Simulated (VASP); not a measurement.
A run of VASP 6.6.1 is set up as follows.

The input INCAR:

```
SYSTEM = WC
  ALGO = Normal
  EDIFF = 1E-7
  ENCUT = 520
  GGA = PS
  ISIF = 2
  ISMEAR = 0
  LASPH = .True.
  LCHARG = .False.
  LREAL = .False.
  LWAVE = .False.
  NBANDS = 16
  NELM = 100
  PREC = Accurate
  SIGMA = 0.15
```

The input KPOINTS:

```
k-points
0
Gamma
  18 18 16
  0 0 0
```

The input POSCAR:

```
WC
1.0
    2.9005014360      0.0000000000      0.0000000000
   -1.4502507180      2.5119079273      0.0000000000
    0.0000000000      0.0000000000      2.8290000000
W C
1 1
Direct
   -0.0689535945      0.0000000000      0.0000000000
    0.6666666667      0.3333333333      0.5000000000
```

Potentials or basis: VASP PAW PBE potentials, release 64 (W_sv, C).

Run with:

```bash
$ cat potpaw_PBE.64/W_sv/POTCAR potpaw_PBE.64/C/POTCAR > POTCAR
$ mpirun -np 1 vasp_std > vasp.out
```

**Question.** What does it give for the pressure?

**Answer.** 6.8 GPa.

**Question.** Estimate the band gap on the k mesh.

**Answer.** Zero (bands 9 and 10 overlap by 1.53 eV).

**Question.** Estimate the largest force.

**Answer.** 3.136 eV/Å.

Forces on the atoms (eV/Å):
```
W    3.106 -0.436  0.000
C   -3.106  0.436  0.000
```

Caveat: the cell differs from its parent crystal (atom 1 (W) moved by (-0.200, +0.000) A along x and y); the stress differs along the axes, from 5 to 11 GPa; the PAW data sets were made with another functional, which shifts forces and pressure a little; spin-orbit coupling is left out, which moves the levels of the heavy elements.

Run time: the PBEsol single point behind this (2 atoms in its input) took 2 min on one MPI rank of Intel Xeon 6975P-C (Granite Rapids). The host was shared, so the time is rough.
